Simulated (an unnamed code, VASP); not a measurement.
Given: the input of a run of VASP 6.6.1 on Cu.

The input POSCAR:

```
Cu
1.0
    2.5508792560      0.0000000000      0.0000000000
   -1.2754396280      2.2091262377      0.0000000000
    0.0000000000      0.0000000000      4.1398073633
Cu
2
Direct
    0.6666666667      0.3333333333      0.7500000000
    0.3333333333      0.6666666667      0.2500000000
```

INCAR.step1

```
SYSTEM = Cu
PREC = Accurate ; ENCUT = 520
EDIFF = 1E-5 ; ISMEAR = -1
SIGMA = 0.05 ; LREAL = .FALSE.
LASPH = .TRUE. ; NELM = 80
ALGO = Normal ; ISIF = 2
LWAVE = .TRUE. ; LCHARG = .FALSE.
NBANDS = 18 ; GGA = PE
```

File INCAR.step2:

```
SYSTEM = Cu
PREC = Accurate ; ENCUT = 520
EDIFF = 1E-6 ; ISMEAR = -1
SIGMA = 0.05 ; LREAL = .FALSE.
LASPH = .TRUE. ; NELM = 80
ALGO = Normal ; ISIF = 2
LWAVE = .FALSE. ; LCHARG = .FALSE.
GGA = PE ; LHFCALC = .TRUE.
HFSCREEN = 0.2079 ; PRECFOCK = Normal
NBANDS = 18 ; ISTART = 1
```

File KPOINTS:

```
Automatic mesh
0
G
  8 8 4
  0 0 0
```

Potentials or basis: VASP PAW PBE potentials, release 64 (Cu).

Command:

```bash
$ cat potpaw_PBE.64/Cu/POTCAR > POTCAR
$ cp INCAR.step1 INCAR
$ mpirun -np 1 vasp_std > vasp.out
$ cp INCAR.step2 INCAR
$ mpirun -np 1 vasp_std > vasp.out
```

**Question.** Translate it to the unnamed code. Potentials there: unnamed-code PAW.

**Answer.** As run (the cutoff follows the program's own potentials):

The input input:

```
crystal:
  lattice:
    - [2.550879256, 0.0, 0.0]
    - [-1.275439628, 2.2091262377, 0.0]
    - [0.0, 0.0, 4.1398073633]
  atoms:
    - { symbol: Cu, position: [0.6666666667, 0.3333333333, 0.75] }
    - { symbol: Cu, position: [0.3333333333, 0.6666666667, 0.25] }
hamiltonian:
  xc: hse06
  pseudopotentials: { kind: paw }
kpoints:
  mp_grid: { grid: [8, 8, 4] }
scf:
  occupations: { method: fermi_dirac, width: 0.05 }
output:
  forces: true
  stress: true
  eigenvalues: true
```

Both were run:

|  | VASP | unnamed code | unnamed code less VASP |
| --- | --- | --- | --- |
| gap on the k mesh at the Fermi level (eV) | none | none | - |
| pressure (GPa) | 4.9 | 4.6 | -0.28 |
| traceless stress, the component that is largest in VASP (GPa) | -1.48 | -1.55 | -0.067 |

A gap of «none» marks a metal or a gap that the smearing closes. VASP's potentials hold 22 valence electrons a cell and the unnamed code's 38, so a difference there can come from the potentials and not from the codes.

The k mesh is coarse, so the values compare programs but aren't converged.

Time and hardware:

|  | VASP | unnamed code |
| --- | --- | --- |
| wall time | not given | 22 s |
| run on | 1 core | 2 threads |
| processor | virtual AMD Turin | AMD EPYC 7R13 (Zen 3) |
| GPUs | none | 1 NVIDIA H100 GPU |
| launch command | `mpirun -np 1 vasp_std > vasp.out` | not recorded |

Each run was timed once on a host shared with other jobs, which can slow it. A run may also have computed things that aren't shown. The unnamed code was a development build. These times show the scale of the cost.
